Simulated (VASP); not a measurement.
# BeAl4Tl2 (P4mm) in VASP: single point with PBE

Aim: the single point of BeAl4Tl2 with PBE.

Program: VASP 6.6.1. These are calculated values, not measurements. Logs are shortened: lines on timing, memory, paths and dates and some standing lists are left out, and cuts for length are marked.

## Step 1: The cell of the first run

It takes space group P4mm (No. 99, tetragonal). Conventional cell: a = 4.157 Å, b = 4.157 Å, c = 9.010 Å, α = 90.00°, β = 90.00°, γ = 90.00°. Be (site symmetry 4mm) has 4 Al at 2.39 Å and 4 Tl at 2.89 Å within 3.2 Å. Al (site symmetry 2mm) has 5 Al at 2.74 to 2.94 Å and 1 Tl at 3.09 Å within 3.6 Å. Al (site symmetry 2mm) has 2 Be at 2.39 Å and 5 Al at 2.74 to 2.94 Å and 1 Tl at 3.19 Å within 3.2 Å. Within 3.8 Å of Tl (site symmetry 2mm) lie 2 Be at 2.89 Å and 4 Tl at 2.94 Å and 2 Al at 3.09 to 3.19 Å.

The cell was generated, and may not be a known phase.

## Step 2: Single point, PBE

The input, INCAR:

```
PREC = Accurate ; ENCUT = 600
EDIFF = 1E-6 ; ISMEAR = 0
SIGMA = 0.2 ; LREAL = False
LASPH = True ; NELM = 120
ALGO = Normal ; ISIF = 2
LWAVE = False ; LCHARG = False
GGA = PE ; NBANDS = 29
GGA_COMPAT = False
```

The input, KPOINTS:

```
Automatic mesh
0
Gamma
  4 4 2
```

The input, POSCAR:

```
BeAl4Tl2
1.0
    4.1569520218      0.0000000000      0.0000000000
    0.0000000000      4.1569520218      0.0000000000
    0.0000000000      0.0000000000      9.0098295323
Be Al Tl
1 4 2
Direct
    0.5000000000      0.5000000000      0.1545314137
    0.5000000000      0.0000000000      0.7198101375
    0.0000000000      0.5000000000      0.7198101375
    0.5000000000      0.0000000000      0.0237685611
    0.0000000000      0.5000000000      0.0237685611
    0.5000000000      0.0000000000      0.3773723796
    0.0000000000      0.5000000000      0.3773723796
```

Potentials or basis: VASP PAW PBE potentials, release 64 (Be, Al, Tl_d).

On the command line:

```
cat potpaw_PBE.64/Be/POTCAR potpaw_PBE.64/Al/POTCAR potpaw_PBE.64/Tl_d/POTCAR > POTCAR
mpirun -np 1 vasp_std > vasp.out
```

OUTCAR:

```text
PREC = Accurate
   ENCUT = 600
   EDIFF = 1E-6
   ISMEAR = 0
   LREAL = False
   LASPH = True
   NELM = 120
   ISIF = 2
   GGA = PE

 ion  position               nearest neighbor table
   1  0.500  0.500  0.155-   4 2.39   5 2.39   4 2.39   5 2.39   6 2.89   6 2.89   7 2.89   7 2.89

   2  0.500  0.000  0.720-   4 2.74   3 2.94   3 2.94   3 2.94   3 2.94   6 3.09
   3  0.000  0.500  0.720-   5 2.74   2 2.94   2 2.94   2 2.94   2 2.94   7 3.09
   4  0.500  0.000  0.024-   1 2.39   1 2.39   2 2.74   5 2.94   5 2.94   5 2.94   5 2.94   6 3.19

   5  0.000  0.500  0.024-   1 2.39   1 2.39   3 2.74   4 2.94   4 2.94   4 2.94   4 2.94   7 3.19

   6  0.500  0.000  0.377-   1 2.89   1 2.89   7 2.94   7 2.94   7 2.94   7 2.94   2 3.09   4 3.19

   7  0.000  0.500  0.377-   1 2.89   1 2.89   6 2.94   6 2.94   6 2.94   6 2.94   3 3.09   5 3.19

  LATTYP: Found a simple tetragonal cell.
 ALAT       =     4.1569520218
 C/A-ratio  =     2.1674124419

  Lattice vectors:

 A1 = (   4.1569520218,   0.0000000000,   0.0000000000)
 A2 = (   0.0000000000,   4.1569520218,   0.0000000000)
 A3 = (   0.0000000000,   0.0000000000,   9.0098295323)

Analysis of symmetry for initial positions (statically):
=====================================================================
 Subroutine PRICEL returns:
 Original cell was already a primitive cell.

 Routine SETGRP: Setting up the symmetry group for a
 simple tetragonal supercell.

 Subroutine GETGRP returns: Found  8 space group operations
 (whereof  8 operations were pure point group operations)
 out of a pool of 16 trial point group operations.

The static configuration has the point symmetry C_4v.

Analysis of symmetry for dynamics (positions and initial velocities):
=====================================================================
 Subroutine PRICEL returns:
 Original cell was already a primitive cell.

 Routine SETGRP: Setting up the symmetry group for a
 simple tetragonal supercell.

 Subroutine GETGRP returns: Found  8 space group operations
 (whereof  8 operations were pure point group operations)
 out of a pool of 16 trial point group operations.

The dynamic configuration has the point symmetry C_4v.

 Subroutine INISYM returns: Found  8 space group operations
 (whereof  8 operations are pure point group operations),
 and found     1 'primitive' translations

----------------------------------------------------------------------------------------

                                     Primitive cell

  volume of cell :     155.6921

  direct lattice vectors                    reciprocal lattice vectors
     4.156952022  0.000000000  0.000000000     0.240560871  0.000000000  0.000000000
     0.000000000  4.156952022  0.000000000     0.000000000  0.240560871  0.000000000
     0.000000000  0.000000000  9.009829532     0.000000000  0.000000000  0.110989891

  length of vectors
     4.156952022  4.156952022  9.009829532     0.240560871  0.240560871  0.110989891

  position of ions in fractional coordinates (direct lattice)
     0.500000000  0.500000000  0.154531414
     0.500000000  0.000000000  0.719810137
     0.000000000  0.500000000  0.719810137
     0.500000000  0.000000000  0.023768561
     0.000000000  0.500000000  0.023768561
     0.500000000  0.000000000  0.377372380
     0.000000000  0.500000000  0.377372380

  ion indices of the primitive-cell ions
   primitive index   ion index
                 1           1
                 2           2
                 3           3
                 4           4
                 5           5
                 6           6
                 7           7

----------------------------------------------------------------------------------------

 KPOINTS: Automatic mesh

Automatic generation of k-mesh.
 Grid dimensions read from file:
 generate k-points for:    4    4    2

 Generating k-lattice:

  Cartesian coordinates                     Fractional coordinates (reciprocal lattice)
     0.060140218  0.000000000  0.000000000     0.250000000  0.000000000  0.000000000
     0.000000000  0.060140218  0.000000000     0.000000000  0.250000000  0.000000000
     0.000000000  0.000000000  0.055494946     0.000000000  0.000000000  0.500000000

  Length of vectors
     0.060140218  0.060140218  0.055494946

  Shift w.r.t. Gamma in fractional coordinates (k-lattice)
     0.000000000  0.000000000  0.000000000

 Subroutine IBZKPT returns following result:
 ===========================================

 Found     12 irreducible k-points:

 Following reciprocal coordinates:
            Coordinates               Weight
  0.000000  0.000000  0.000000      1.000000
  0.250000  0.000000  0.000000      4.000000
  0.500000  0.000000  0.000000      2.000000
  0.250000  0.250000  0.000000      4.000000
  0.500000  0.250000  0.000000      4.000000
  0.500000  0.500000  0.000000      1.000000
  0.000000  0.000000  0.500000      1.000000
  0.250000  0.000000  0.500000      4.000000
  0.500000  0.000000  0.500000      2.000000
  0.250000  0.250000  0.500000      4.000000
  0.500000  0.250000  0.500000      4.000000
  0.500000  0.500000  0.500000      1.000000
   k-points           NKPTS =     12   k-points in BZ     NKDIM =     12   number of bands    NBANDS=     29
   number of dos      NEDOS =    301   number of ions     NIONS =      7
   total plane-waves  NPLWV =  93312
   dimension x,y,z NGX =    36 NGY =   36 NGZ =   72
   dimension x,y,z NGXF=    72 NGYF=   72 NGZF=  144
   ions per type =               1   4   2
   NGX,Y,Z   is equivalent  to a cutoff of  14.40, 14.40, 13.29 a.u.
   NGXF,Y,Z  is equivalent  to a cutoff of  28.79, 28.79, 26.57 a.u.
 SYSTEM =  unknown system
   PREC   = accura    normal or accurate (medium, high low for compatibility)
   ISTART =      0    job   : 0-new  1-cont  2-samecut
   ICHARG =      2    charge: 1-file 2-atom 10-const
   ISPIN  =      1    spin polarized calculation?
   LNONCOLLINEAR =      F non collinear calculations
   LSORBIT =      F    spin-orbit coupling
   LASPH  =      T    aspherical Exc in radial PAW
   ENCUT  =  600.0 eV  44.10 Ry    6.64 a.u.   8.30  8.30 17.99*2*pi/ulx,y,z
   NELM   =    120;   NELMIN=  2; NELMDL= -5     # of ELM steps
   EDIFF  = 0.1E-05   stopping-criterion for ELM
   LREAL  =      F    real-space projection
   EDIFFG = 0.1E-04   stopping-criterion for IOM
   NSW    =      0    number of steps for IOM
   IBRION =     -1    ionic relax: 0-MD 1-quasi-New 2-CG
   NFREE  =      0    steps in history (QN), initial steepest desc. (CG)
   ISIF   =      2    stress and relaxation
   ISYM   =      2    0-nonsym 1-usesym 2-fastsym
   POTIM  = 0.5000    time-step for ionic-motion
   TEBEG  =    0.0;   TEEND  =   0.0 temperature during run
   PSTRESS=    0.0 pullay stress
   NELECT =      40.0000    total number of electrons
   NUPDOWN=      -1.0000    fix difference up-down
   EMIN   =  10.00;   EMAX   =-10.00  energy-range for DOS
   EFERMI =   0.00;   METHOD = LEGACY
   ISMEAR =     0;   SIGMA  =   0.20  broadening in eV -4-tet -1-fermi 0-gaus
   EFERMI_NEDOS =   21; number of points for ismear=-14 and -15
   IALGO  =     38    algorithm
   IMIX   =      4    mixing-type and parameters
     AMIX     =   0.40;   BMIX     =  1.00
     AMIX_MAG =   1.60;   BMIX_MAG =  1.00
  volume/ion in A,a.u.               =      22.24       150.09
  Fermi-wavevector in a.u.,A,eV,Ry     =   1.040733  1.966700 14.736811  1.083125
  Thomas-Fermi vector in A             =   2.175322
   LORBIT       =      0    0 simple, 1 ext, 2 COOP (PROOUT), +10 PAW based schemes
   GGA     = PE    functional components
   LHFCALC =     F    Hartree Fock is set to
   AEXX    =    0.0000 exact exchange contribution
   IVDW    =     0    specifies the selected vdW correction
   LEPSILON=     F    determine dielectric tensor
   LRPA    =     F    only Hartree local field effects (RPA)
 non-spin polarized calculation
 Gauss-broadening in eV      SIGMA  =   0.20
  energy-cutoff  :      600.00
  volume of cell :      155.69
 maximum number of plane-waves:      5232
 NGX is ok and might be reduce to    36

 number of electron      39.9999996 magnetization

 Free energy of the ion-electron system (eV)
  ---------------------------------------------------
  ext. energy  EPLUGINS =         0.00000000
  ---------------------------------------------------
  free energy    TOTEN  =       -20.28543068 eV

  energy without entropy =      -20.22670211  energy(sigma->0) =      -20.25606639

 E-fermi :   5.4845     XC(G=0):  -9.5015

 val. band max:        5.4589814414   @ k =   0.5000   0.0000   0.0000
 cond. band min:       5.6177813345   @ k =   0.2500   0.2500   0.5000
 fundamental gap:      0.1587998931
 Fermi energy:         5.4844551886

 k-point     1 :       0.0000    0.0000    0.0000
  band No.  band energies     occupation
      1      -7.2499      2.00000
      2      -6.9063      2.00000
      3      -6.8214      2.00000
      4      -6.3635      2.00000
      5      -6.3635      2.00000
      6      -5.7933      2.00000
[... 21 lines left out ...]
     28      10.6923      0.00000
     29      10.7078      0.00000

 k-point     2 :       0.2500    0.0000    0.0000
  band No.  band energies     occupation
      1      -6.9985      2.00000
      2      -6.6910      2.00000
      3      -6.6006      2.00000
      4      -6.3116      2.00000
      5      -6.2794      2.00000
      6      -5.9048      2.00000
[... 21 lines left out ...]
     28      10.0082      0.00000
     29      10.4508      0.00000

 k-point     3 :       0.5000    0.0000    0.0000
  band No.  band energies     occupation
      1      -6.3153      2.00000
      2      -6.3103      2.00000
      3      -6.2606      2.00000
      4      -6.2586      2.00000
      5      -6.1691      2.00000
      6      -6.1229      2.00000
[... 254 lines left out ...]
      5      -6.1204      2.00000
      6      -6.1153      2.00000
[... 21 lines left out ...]
     28      10.4080      0.00000
     29      10.6950      0.00000

 k-point    12 :       0.5000    0.5000    0.5000
  band No.  band energies     occupation
      1      -6.9121      2.00000
      2      -6.9121      2.00000
      3      -6.5459      2.00000
      4      -6.4723      2.00000
      5      -6.0544      2.00000
      6      -6.0544      2.00000
[... 21 lines left out ...]
     28      10.9713      0.00000
     29      11.6265      0.00000

------------------------ aborting loop because EDIFF is reached ----------------------------------------

  FORCE on cell =-STRESS in cart. coord.  units (eV):
  Direction    XX          YY          ZZ          XY          YZ          ZX
  --------------------------------------------------------------------------------------
  -------------------------------------------------------------------------------------
  Total        0.0592903      0.0592903      0.0705034      0.0000000      0.0000000     -0.0000000
  in kB        0.6101372      0.6101372      0.7255282      0.0000000      0.0000000     -0.0000000
  external PRESSURE =       0.6486008 kB  Pullay stress =       0.0000000 kB

 VOLUME and BASIS-vectors are now :
 -----------------------------------------------------------------------------
  energy-cutoff  :      600.00
  volume of cell :      155.69
      direct lattice vectors                 reciprocal lattice vectors
     4.156952022  0.000000000  0.000000000     0.240560871  0.000000000  0.000000000
     0.000000000  4.156952022  0.000000000     0.000000000  0.240560871  0.000000000
     0.000000000  0.000000000  9.009829532     0.000000000  0.000000000  0.110989891

 POSITION                                       TOTAL-FORCE (eV/Angst)
 -----------------------------------------------------------------------------------
      2.07848      2.07848      1.39230         0.000000     -0.000000      0.042042
      2.07848      0.00000      6.48537         0.000000     -0.000000     -0.045168
      0.00000      2.07848      6.48537         0.000000     -0.000000     -0.045168
      2.07848      0.00000      0.21415         0.000000     -0.000000     -0.001863
      0.00000      2.07848      0.21415         0.000000     -0.000000     -0.001863
      2.07848      0.00000      3.40006         0.000000     -0.000000      0.026010
      0.00000      2.07848      3.40006         0.000000      0.000000      0.026010
 -----------------------------------------------------------------------------------
    total drift:                                0.000000      0.000000     -0.000662

  FREE ENERGIE OF THE ION-ELECTRON SYSTEM (eV)
  ---------------------------------------------------
  free  energy   TOTEN  =       -20.2854306819 eV

  energy  without entropy=      -20.2267021050  energy(sigma->0) =      -20.25606639
```

Wall time 62 s (1 thread of Intel Xeon 8481C, shared host); peak memory 0.32 GiB.

Results:

```
Free energy            : -20.2854 eV
Pressure               : 0.1 GPa
Largest force          : 0.045 eV/Å
Band gap on the k mesh : zero (bands 20 and 21 overlap by 3.77 eV)
```

Forces in eV/Å, atoms in the order of the input:
```
Be   0.000  0.000  0.042
Al   0.000  0.000 -0.045
Al   0.000  0.000 -0.045
Al   0.000  0.000 -0.002
Al   0.000  0.000 -0.002
Tl   0.000  0.000  0.026
Tl   0.000  0.000  0.026
```

Levels at points of the mesh, in eV from the Fermi level:
```
           k point  band 18  band 19  band 20  band 21  band 22  band 23
(0.00, 0.00, 0.00)    -1.45    -0.32     0.68     0.68     0.73     0.84
(0.50, 0.00, 0.00)    -0.03     0.25     0.30     1.04     1.59     2.45
(0.50, 0.50, 0.00)    -3.44    -3.05    -2.10    -2.05    -1.42     1.39
(0.00, 0.00, 0.50)    -0.98    -0.11    -0.11     1.30     1.88     1.88
(0.50, 0.00, 0.50)    -1.78    -0.11     1.72     1.81     2.16     2.49
(0.50, 0.50, 0.50)    -2.98    -2.00    -2.00    -1.51    -0.94    -0.94
```

Caveat: the k points lie up to 0.38 Å⁻¹ apart, too coarse for converged energies and pressures of a metal; spin-orbit coupling is left out, which moves the levels of the heavy elements.

The gap in the log of VASP goes by the Fermi energy; the results here count the filled bands.